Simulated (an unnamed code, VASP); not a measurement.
Two plane-wave programs on Ti4C3

```
Ti C
1.0
     4.64312    0.00000    0.00000
    -2.32156    4.02106    0.00000
     0.00000    0.00000    4.03491
Ti C
4 3
Direct
  0.00000 0.00000 0.24281
  0.00000 0.00000 0.75719
  0.33333 0.66667 0.50000
  0.66667 0.33333 0.50000
  0.50000 0.00000 0.00000
  0.00000 0.50000 0.00000
  0.50000 0.50000 0.00000
```

Change from the starting cell: species swapped into the Hf4Al3 type (P6/mmm, No. 191).

Alike in both runs: functional PBE; k mesh 4 × 4 × 3; occupations gaussian, width 0.2 eV; no spin polarisation.

The unnamed code relaxed the structure, and its values are those at the end. VASP's run is a single point on that final structure, the one shown.

```csv
,VASP,unnamed code
version,VASP 6.6.1,unnamed code
potentials or method,"VASP PAW PBE potentials, release 64 (Ti_sv, C), cutoff 600 eV","scalar-relativistic, plane waves, PAW"
valence electrons in the cell,60,60
```

```csv
,VASP,unnamed code,unnamed code less VASP
gap on the k mesh at the Fermi level (eV),none,none,-
pressure (GPa),0.9,0.0,-0.94
rms of the force components (eV/Å),0.123,0.008,-0.1155
```

A gap of «none» marks a metal or a gap that the smearing closes.

The k mesh is coarse, so the values compare programs but aren't converged.

Time and hardware:

- unnamed code: 8.1 s of wall time on 1 thread of an AMD EPYC 9R45 (Zen 5), started by `dft run input.yaml --threads 1 --pin off --max-ram 2560MiB --backend cpu --events-out ev --progress --plain --runs-dir out`.

Each time is that of a single run on a shared host, so it is rough. The unnamed code's time covers its whole relaxation, of 8 steps. The unnamed code was a development build.
